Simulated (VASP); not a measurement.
A run of VASP 6.6.1 is set up as follows.

Contents of INCAR:

```
PREC = Accurate ; ENCUT = 600
EDIFF = 1E-7 ; ISMEAR = -1
SIGMA = 0.1 ; LREAL = False
LASPH = True ; NELM = 60
ALGO = Normal ; ISIF = 3
LWAVE = False ; LCHARG = False
GGA = PE ; IBRION = 2
NSW = 60 ; EDIFFG = -0.005
PSTRESS = 500.0
```

The input KPOINTS:

```
regular mesh
0
Gamma
  17 17 17
```

Contents of POSCAR:

```
Mg
1.0
   -2.3271465855      2.3271465855      1.2799306220
    2.3271465855     -2.3271465855      1.2799306220
    2.3271465855      2.3271465855     -1.2799306220
Mg
2
Direct
   -0.3750000000     -0.1250000000     -0.2500000000
    0.3750000000      0.1250000000      0.2500000000
```

Potentials or basis: VASP PAW PBE potentials, release 64 (Mg).

Launch:

```bash
$ cat potpaw_PBE.64/Mg/POTCAR > POTCAR
$ mpirun -np 1 vasp_std > vasp.out
```

Question: Estimate the band gap on the k mesh.

Answer: Zero (bands 2 and 3 overlap by 7.01 eV).

Question: What does it give for the space group after relaxing (to 0.1 Å)?

Answer: I4_1/amd (No. 141).

Question: What does it give for the relaxed volume?

Answer: 14.07 Å³/atom.

Final structure:
```cif
data_structure
_symmetry_space_group_name_H-M 'P 1'
_symmetry_Int_Tables_number 1
_cell_length_a 3.5596
_cell_length_b 3.5596
_cell_length_c 3.5596
_cell_angle_alpha 97.346
_cell_angle_beta 97.346
_cell_angle_gamma 138.096
_cell_volume 28.13
loop_
_atom_site_label
_atom_site_type_symbol
_atom_site_fract_x
_atom_site_fract_y
_atom_site_fract_z
_atom_site_occupancy
Mg1 Mg 0.62500 0.87500 0.75000 1
Mg2 Mg 0.37500 0.12500 0.25000 1
```

Caveat: the cell is relaxed towards a set pressure, so the run minimises the enthalpy, not the energy.

Timing: the PBE cell relaxation behind this (2 atoms in its input) took 86 s of wall time on one MPI rank of AMD EPYC 9R45 (Zen 5). The host was shared, so the time is rough.
